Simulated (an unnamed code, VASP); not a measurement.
# One calculation of P, two programs

```
CELL_PARAMETERS angstrom
5.14421 0.00000 0.00000
0.00000 5.14421 0.00000
0.00000 0.00000 5.14421
ATOMIC_POSITIONS crystal
P 0.00000 0.00000 0.00000
P 0.50000 0.50000 0.50000
P 0.25000 0.00000 0.50000
P 0.75000 0.00000 0.50000
P 0.50000 0.25000 0.00000
P 0.50000 0.75000 0.00000
P 0.00000 0.50000 0.25000
P 0.00000 0.50000 0.75000
```

Alike in both runs: functional BLYP; k mesh 5 × 5 × 5; occupations fermi-dirac, width 0.1 eV; no spin polarisation.

The unnamed code relaxed the structure, and its values are those at the end. VASP's run is a single point on that final structure, the one shown.

|  | VASP | unnamed code |
| --- | --- | --- |
| version | VASP 6.6.1 | unnamed code |
| potentials or method | VASP PAW PBE potentials, release 64 (P) | plane waves (420 eV) with PAW, scalar-relativistic |
| plane-wave cutoff (eV) | 520 | 420 |
| valence electrons in the cell | 40 | 40 |

VASP gave:

- pressure (GPa): 0.1

Question: What did the unnamed code give for the same quantities?

Answer: Pressure (GPa): 0.0.

VASP's potentials were made for PBE, not for BLYP.

How long it took:

|  | unnamed code | VASP |
| --- | --- | --- |
| wall time | 2.9 s | not given |
| run on | 4 threads | 1 core |
| processor | AMD EPYC 9R14 (Zen 4) | Intel Xeon Platinum 8375C (Ice Lake) |
| launch command | `dft run input.yaml --threads 4 --pin off --max-ram 8192MiB --backend cpu --events-out ev --progress --plain --runs-dir out` | `mpirun -np 1 vasp_std > vasp.out` |

Each run was timed once on a shared host, so it is rough. The unnamed code's time covers its whole relaxation, of 7 steps. The unnamed code was a development build. These times show the scale of the cost.
